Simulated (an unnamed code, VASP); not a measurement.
BAs in VASP and in the unnamed code

Contents of INCAR:

```
  ALGO = Normal
  EDIFF = 1E-6
  ENCUT = 500
  GGA = PE
  GGA_COMPAT = False
  ISIF = 2
  ISMEAR = -1
  LASPH = True
  LCHARG = True
  LELF = True
  LREAL = False
  LVHAR = True
  LWAVE = False
  NBANDS = 11
  NELM = 120
  PREC = Accurate
  SIGMA = 0.02
```

File KPOINTS:

```
k-points
0
Gamma
  6 6 6
```

Contents of POSCAR:

```
BAs
1.0
    0.0000000000      2.3885000000      2.3885000000
    2.3885000000      0.0000000000      2.3885000000
    2.3885000000      2.3885000000      0.0000000000
B As
1 1
Direct
   -0.0020933640      0.0020933640      0.0020933640
    0.2500000000      0.2500000000      0.2500000000
```

Input for the unnamed code:

```yaml
crystal:
  lattice:
    - [0.0, 2.3885, 2.3885]
    - [2.3885, 0.0, 2.3885]
    - [2.3885, 2.3885, 0.0]
  atoms:
    - { symbol: B, position: [-0.002093364036005861, 0.002093364036005861, 0.002093364036005861] }
    - { symbol: As, position: [0.25, 0.25, 0.25] }
kpoints:
  mp_grid:
    grid: [6, 6, 6]
hamiltonian:
  xc: pbe
scf:
  occupations:
    method: fermi_dirac
    width: 0.02
output:
  forces: true
```

Alike in both runs: task single point; functional PBE; k mesh 6 × 6 × 6; occupations fermi-dirac, width 0.02 eV; no spin polarisation.

|  | VASP | unnamed code |
| --- | --- | --- |
| version | VASP 6.6.1 | unnamed code |
| potentials or method | VASP PAW PBE potentials, release 64 (B, As) | plane waves, PAW |
| plane-wave cutoff (eV) | 500 | 420 |
| valence electrons in the cell | 8 | 18 |

VASP gave:

```
rms of the force components (eV/Å) : 0.098
```

**Question.** What did the unnamed code give for the same quantities?

**Answer.** rms of the force components (eV/Å): 0.096.

Atom by atom the forces differ by 0.001 eV/Å (rms over components). With one functional, cell and mesh, what is left measures potentials, basis and numerics. VASP's potentials hold 8 valence electrons a cell and the unnamed code's 18, so a difference there can come from the potentials and not from the codes.
